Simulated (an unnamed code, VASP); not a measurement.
HPbNO4 in VASP and in the unnamed code

```
H Pb N O
1.0
     4.25449    0.11263    0.17038
     1.94121    3.94253    0.12733
     1.78402    1.26907    6.45652
H Pb N O
1 1 1 4
Direct
  0.89145 0.68202 0.62796
  0.14426 0.92872 0.88352
  0.25670 0.28861 0.30171
  0.83108 0.65056 0.78405
  0.38694 0.22380 0.11295
  0.31104 0.03576 0.45856
  0.07726 0.60633 0.32275
```

Change from the starting cell: volume scaled by 1.04.

Alike in both runs: task single point; functional PBE; k mesh 5 × 5 × 4; occupations fermi-dirac, width 0.05 eV; no spin polarisation.

|  | VASP | unnamed code |
| --- | --- | --- |
| version | VASP 6.6.1 | unnamed code |
| potentials or method | VASP PAW PBE potentials, release 64 (H, Pb_d, N, O), cutoff 520 eV | all-electron LAPW, scalar-relativistic |

|  | VASP | unnamed code | unnamed code less VASP |
| --- | --- | --- | --- |
| gap on the k mesh at the Fermi level (eV) | 2.81 | 2.84 | +0.029 |
| least direct gap on the mesh (eV) | 2.81 | 2.84 | +0.029 |
| pressure (GPa) | -2.9 | -3.5 | -0.59 |
| traceless stress, the component that is largest in VASP (GPa) | 1.43 | 2.22 | +0.795 |
| rms of the force components (eV/Å) | 0.257 | 0.406 | +0.1487 |

Atom by atom the forces differ by 0.153 eV/Å (rms over components). The unnamed code ran all-electron here, and VASP with PAW potentials.

Neither program's run includes spin-orbit coupling.

Time and hardware:

|  | VASP | unnamed code |
| --- | --- | --- |
| wall time | not given | 56 s |
| run on | 1 core | 8 threads |
| processor | AMD EPYC 7R13 (Zen 3) | Intel Xeon Platinum 8488C (Sapphire Rapids) |
| launch command | `mpirun -np 1 vasp_std > vasp.out` | `dft run input.yaml --threads 8 --pin off --max-ram 24576MiB --backend cpu --events-out ev --progress --plain --runs-dir out` |

Each time is that of a single run on a shared host, so it is rough. A run may also have computed things that aren't shown. The unnamed code was a development build. These times show the scale of the cost.
